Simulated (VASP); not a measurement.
# Tl (P6_3/mmc) in VASP: single point with PBE

Aim: the single point of Tl with PBE.

Everything below comes from runs of VASP 6.6.1. Logs are shortened: lines on timing, memory, paths and dates and some standing lists are left out, and cuts for length are marked.

### Step 1. The cell of the first run

It takes space group P6_3/mmc (No. 194, hexagonal). Conventional cell: a = 3.645 Å, b = 3.645 Å, c = 5.482 Å, α = 90.00°, β = 90.00°, γ = 120.00°. Tl (site symmetry -6m2) has 12 Tl at 3.46 to 3.65 Å within 4.5 Å.

### Step 2. Single point, PBE

INCAR

```
ALGO = Normal
EDIFF = 1E-6
ENCUT = 500
GGA = PE
GGA_COMPAT = False
ISIF = 2
ISMEAR = 0
LASPH = True
LCHARG = True
LELF = True
LREAL = False
LVHAR = True
LWAVE = False
NBANDS = 20
NELM = 120
PREC = Accurate
SIGMA = 0.05
```

KPOINTS

```
k-points
0
Gamma
  14 14 8
```

POSCAR

```
Tl
1.0
    3.6454753619      0.0000000000      0.0000000000
   -1.8227376810      3.1570742723      0.0000000000
    0.0000000000      0.0000000000      5.4815736398
Tl
2
Direct
    0.3333333333      0.6666666667      0.7500000000
    0.6666666667      0.3333333333      0.2500000000
```

Potentials or basis: VASP PAW PBE potentials, release 64 (Tl_d).

Command:

```sh
> cat potpaw_PBE.64/Tl_d/POTCAR > POTCAR
> mpirun -np 1 vasp_std > vasp.out
```

OUTCAR:

```text
EDIFF = 1E-6
   ENCUT = 500
   GGA = PE
   ISIF = 2
   ISMEAR = 0
   LASPH = True
   LREAL = False
   NELM = 120
   PREC = Accurate

 ion  position               nearest neighbor table
   1  0.333  0.667  0.750-   2 3.46   2 3.46   2 3.46   2 3.46   2 3.46   2 3.46
   2  0.667  0.333  0.250-   1 3.46   1 3.46   1 3.46   1 3.46   1 3.46   1 3.46

  LATTYP: Found a hexagonal cell.
 ALAT       =     3.6454753619
 C/A-ratio  =     1.5036649807

  Lattice vectors:

 A1 = (   3.6454753619,   0.0000000000,   0.0000000000)
 A2 = (  -1.8227376810,   3.1570742723,   0.0000000000)
 A3 = (   0.0000000000,   0.0000000000,   5.4815736398)

Analysis of symmetry for initial positions (statically):
=====================================================================
 Subroutine PRICEL returns:
 Original cell was already a primitive cell.

 Routine SETGRP: Setting up the symmetry group for a
 hexagonal supercell.

 Subroutine GETGRP returns: Found 24 space group operations
 (whereof 12 operations were pure point group operations)
 out of a pool of 24 trial point group operations.

The static configuration has the point symmetry D_3d.
 The point group associated with its full space group is D_6h.

Analysis of symmetry for dynamics (positions and initial velocities):
=====================================================================
 Subroutine PRICEL returns:
 Original cell was already a primitive cell.

 Routine SETGRP: Setting up the symmetry group for a
 hexagonal supercell.

 Subroutine GETGRP returns: Found 24 space group operations
 (whereof 12 operations were pure point group operations)
 out of a pool of 24 trial point group operations.

The dynamic configuration has the point symmetry D_3d.
 The point group associated with its full space group is D_6h.

 Subroutine INISYM returns: Found 24 space group operations
 (whereof 12 operations are pure point group operations),
 and found     1 'primitive' translations

----------------------------------------------------------------------------------------

                                     Primitive cell

  volume of cell :      63.0876

  direct lattice vectors                    reciprocal lattice vectors
     3.645475362  0.000000000  0.000000000     0.274312648  0.158374481  0.000000000
    -1.822737681  3.157074272  0.000000000     0.000000000  0.316748962  0.000000000
     0.000000000  0.000000000  5.481573640     0.000000000  0.000000000  0.182429365

  length of vectors
     3.645475362  3.645475362  5.481573640     0.316748962  0.316748962  0.182429365

  position of ions in fractional coordinates (direct lattice)
     0.333333333  0.666666667  0.750000000
     0.666666667  0.333333333  0.250000000

  ion indices of the primitive-cell ions
   primitive index   ion index
                 1           1
                 2           2

----------------------------------------------------------------------------------------

 KPOINTS: k-points

Automatic generation of k-mesh.
 Grid dimensions read from file:
 generate k-points for:   14   14    8

 Generating k-lattice:

  Cartesian coordinates                     Fractional coordinates (reciprocal lattice)
     0.019593761  0.011312463  0.000000000     0.071428571  0.000000000  0.000000000
     0.000000000  0.022624926  0.000000000     0.000000000  0.071428571  0.000000000
     0.000000000  0.000000000  0.022803671     0.000000000  0.000000000  0.125000000

  Length of vectors
     0.022624926  0.022624926  0.022803671

  Shift w.r.t. Gamma in fractional coordinates (k-lattice)
     0.000000000  0.000000000  0.000000000

 Subroutine IBZKPT returns following result:
 ===========================================

 Found    120 irreducible k-points:

 Following reciprocal coordinates:
            Coordinates               Weight
  0.000000  0.000000  0.000000      1.000000
  0.071429  0.000000  0.000000      6.000000
  0.142857  0.000000  0.000000      6.000000
  0.214286  0.000000  0.000000      6.000000
  0.285714  0.000000  0.000000      6.000000
  0.357143 -0.000000  0.000000      6.000000
[... 16 lines left out ...]
  0.285714  0.285714  0.000000      6.000000
  0.357143  0.285714  0.000000      6.000000
 [... further k-points ...]
   k-points           NKPTS =    120   k-points in BZ     NKDIM =    120   number of bands    NBANDS=     20
   number of dos      NEDOS =    301   number of ions     NIONS =      2
   total plane-waves  NPLWV =  31360
   dimension x,y,z NGX =    28 NGY =   28 NGZ =   40
   dimension x,y,z NGXF=    56 NGYF=   56 NGZF=   80
   ions per type =               2
   NGX,Y,Z   is equivalent  to a cutoff of  12.77, 12.77, 12.13 a.u.
   NGXF,Y,Z  is equivalent  to a cutoff of  25.54, 25.54, 24.26 a.u.
 SYSTEM =  unknown system
   PREC   = accura    normal or accurate (medium, high low for compatibility)
   ISTART =      0    job   : 0-new  1-cont  2-samecut
   ICHARG =      2    charge: 1-file 2-atom 10-const
   ISPIN  =      1    spin polarized calculation?
   LNONCOLLINEAR =      F non collinear calculations
   LSORBIT =      F    spin-orbit coupling
   LASPH  =      T    aspherical Exc in radial PAW
   ENCUT  =  500.0 eV  36.75 Ry    6.06 a.u.   6.65  6.65  9.99*2*pi/ulx,y,z
   NELM   =    120;   NELMIN=  2; NELMDL= -5     # of ELM steps
   EDIFF  = 0.1E-05   stopping-criterion for ELM
   LREAL  =      F    real-space projection
   EDIFFG = 0.1E-04   stopping-criterion for IOM
   NSW    =      0    number of steps for IOM
   IBRION =     -1    ionic relax: 0-MD 1-quasi-New 2-CG
   NFREE  =      0    steps in history (QN), initial steepest desc. (CG)
   ISIF   =      2    stress and relaxation
   ISYM   =      2    0-nonsym 1-usesym 2-fastsym
   POTIM  = 0.5000    time-step for ionic-motion
   TEBEG  =    0.0;   TEEND  =   0.0 temperature during run
   PSTRESS=    0.0 pullay stress
   NELECT =      26.0000    total number of electrons
   NUPDOWN=      -1.0000    fix difference up-down
   EMIN   =  10.00;   EMAX   =-10.00  energy-range for DOS
   EFERMI =   0.00;   METHOD = LEGACY
   ISMEAR =     0;   SIGMA  =   0.05  broadening in eV -4-tet -1-fermi 0-gaus
   EFERMI_NEDOS =   21; number of points for ismear=-14 and -15
   IALGO  =     38    algorithm
   IMIX   =      4    mixing-type and parameters
     AMIX     =   0.40;   BMIX     =  1.00
     AMIX_MAG =   1.60;   BMIX_MAG =  1.00
  volume/ion in A,a.u.               =      31.54       212.87
  Fermi-wavevector in a.u.,A,eV,Ry     =   1.218291  2.302237 20.194231  1.484234
  Thomas-Fermi vector in A             =   2.353583
   LORBIT       =      0    0 simple, 1 ext, 2 COOP (PROOUT), +10 PAW based schemes
   GGA     = PE    functional components
   LHFCALC =     F    Hartree Fock is set to
   AEXX    =    0.0000 exact exchange contribution
   IVDW    =     0    specifies the selected vdW correction
   LEPSILON=     F    determine dielectric tensor
   LRPA    =     F    only Hartree local field effects (RPA)
 non-spin polarized calculation
 Gauss-broadening in eV      SIGMA  =   0.05
  energy-cutoff  :      500.00
  volume of cell :       63.09
 maximum number of plane-waves:      1652
 NGX is ok and might be reduce to    28

 number of electron      25.9999991 magnetization

 Free energy of the ion-electron system (eV)
  ---------------------------------------------------
  ext. energy  EPLUGINS =         0.00000000
  ---------------------------------------------------
  free energy    TOTEN  =        -4.44890251 eV

  energy without entropy =       -4.44791865  energy(sigma->0) =       -4.44841058

 E-fermi :   5.6225     XC(G=0):  -9.7047

 val. band max:        5.5998345948   @ k =   0.3571   0.2143   0.2500
 cond. band min:       5.6476559440   @ k =   0.2143   0.1429   0.2500
 fundamental gap:      0.0478213492
 Fermi energy:         5.6224820979

 k-point     1 :       0.0000    0.0000    0.0000
  band No.  band energies     occupation
      1      -6.0345      2.00000
      2      -5.8549      2.00000
      3      -5.8549      2.00000
      4      -5.8336      2.00000
      5      -5.8336      2.00000
      6      -5.8270      2.00000
[... 12 lines left out ...]
     19      15.2160      0.00000
     20      16.5840      0.00000

 k-point     2 :       0.0714    0.0000    0.0000
  band No.  band energies     occupation
      1      -6.0252      2.00000
      2      -5.8790      2.00000
      3      -5.8415      2.00000
      4      -5.8410      2.00000
      5      -5.8401      2.00000
      6      -5.8048      2.00000
[... 12 lines left out ...]
     19      15.7855      0.00000
     20      16.1909      0.00000

 k-point     3 :       0.1429    0.0000    0.0000
  band No.  band energies     occupation
      1      -6.0122      2.00000
      2      -5.9018      2.00000
      3      -5.8632      2.00000
      4      -5.8627      2.00000
      5      -5.8013      2.00000
      6      -5.7986      2.00000
[... 12 lines left out ...]
     19      15.1495      0.00000
     20      16.8106      0.00000

 k-point     4 :       0.2143    0.0000    0.0000
  band No.  band energies     occupation
      1      -6.0290      2.00000
      2      -5.8994      2.00000
      3      -5.8989      2.00000
      4      -5.8911      2.00000
      5      -5.7911      2.00000
      6      -5.7385      2.00000
[... 12 lines left out ...]
     19      14.5370      0.00000
     20      16.4099      0.00000

 k-point     5 :       0.2857    0.0000    0.0000
  band No.  band energies     occupation
      1      -6.0663      2.00000
      2      -5.9450      2.00000
      3      -5.9204      2.00000
      4      -5.8979      2.00000
      5      -5.7645      2.00000
      6      -5.6718      2.00000
[... 12 lines left out ...]
     19      14.0724      0.00000
     20      15.7625      0.00000
[... 353 lines left out ...]
      6      -5.6971      2.00000
[... 12 lines left out ...]
     19      12.9920      0.00000
     20      16.7369      0.00000

 k-point    22 :       0.3571    0.2143    0.0000
  band No.  band energies     occupation
      1      -6.0984      2.00000
      2      -6.0017      2.00000
      3      -5.8849      2.00000
      4      -5.8780      2.00000
      5      -5.7473      2.00000
      6      -5.7076      2.00000
[... 12 lines left out ...]
     19      12.7401      0.00000
     20      16.6271      0.00000

 k-point    23 :       0.2857    0.2857    0.0000
  band No.  band energies     occupation
      1      -6.1056      2.00000
      2      -5.9332      2.00000
      3      -5.9191      2.00000
      4      -5.8584      2.00000
      5      -5.7632      2.00000
      6      -5.7318      2.00000
[... 12 lines left out ...]
     19      12.3944      0.00000
     20      18.4715      0.00000

 k-point    24 :       0.3571    0.2857    0.0000
  band No.  band energies     occupation
      1      -6.1157      2.00000
      2      -5.9306      2.00000
      3      -5.8862      2.00000
      4      -5.8379      2.00000
      5      -5.7871      2.00000
      6      -5.7641      2.00000
[... 12 lines left out ...]
     19      12.1963      0.00000
     20      18.4659      0.00000

 [... further k-points ...]

------------------------ aborting loop because EDIFF is reached ----------------------------------------

  FORCE on cell =-STRESS in cart. coord.  units (eV):
  Direction    XX          YY          ZZ          XY          YZ          ZX
  --------------------------------------------------------------------------------------
  -------------------------------------------------------------------------------------
  Total       -0.0224476     -0.0224476     -0.0216754      0.0000000      0.0000000      0.0000000
  in kB       -0.5700796     -0.5700796     -0.5504696      0.0000000      0.0000000      0.0000000
  external PRESSURE =      -0.5635429 kB  Pullay stress =       0.0000000 kB

 VOLUME and BASIS-vectors are now :
 -----------------------------------------------------------------------------
  energy-cutoff  :      500.00
  volume of cell :       63.09
      direct lattice vectors                 reciprocal lattice vectors
     3.645475362  0.000000000  0.000000000     0.274312648  0.158374481  0.000000000
    -1.822737681  3.157074272  0.000000000     0.000000000  0.316748962  0.000000000
     0.000000000  0.000000000  5.481573640     0.000000000  0.000000000  0.182429365

 POSITION                                       TOTAL-FORCE (eV/Angst)
 -----------------------------------------------------------------------------------
     -0.00000      2.10472      4.11118         0.000000      0.000000      0.000000
      1.82274      1.05236      1.37039        -0.000000     -0.000000      0.000000
 -----------------------------------------------------------------------------------
    total drift:                               -0.000000      0.000000     -0.000000

  FREE ENERGIE OF THE ION-ELECTRON SYSTEM (eV)
  ---------------------------------------------------
  free  energy   TOTEN  =        -4.4489025132 eV

  energy  without entropy=       -4.4479186511  energy(sigma->0) =       -4.44841058
```

Wall time 2 min (1 thread of Intel Xeon 8481C, shared host); peak memory 0.26 GiB.

What came out:

```yaml
Free_energy: -4.4489 eV
Pressure: -0.1 GPa
Band_gap_on_the_k_mesh: zero (bands 13 and 14 overlap by 5.79 eV)
```

Caveat: spin-orbit coupling is left out, which moves the levels of the heavy elements.

The gap in the log of VASP goes by the Fermi energy; the results here count the filled bands.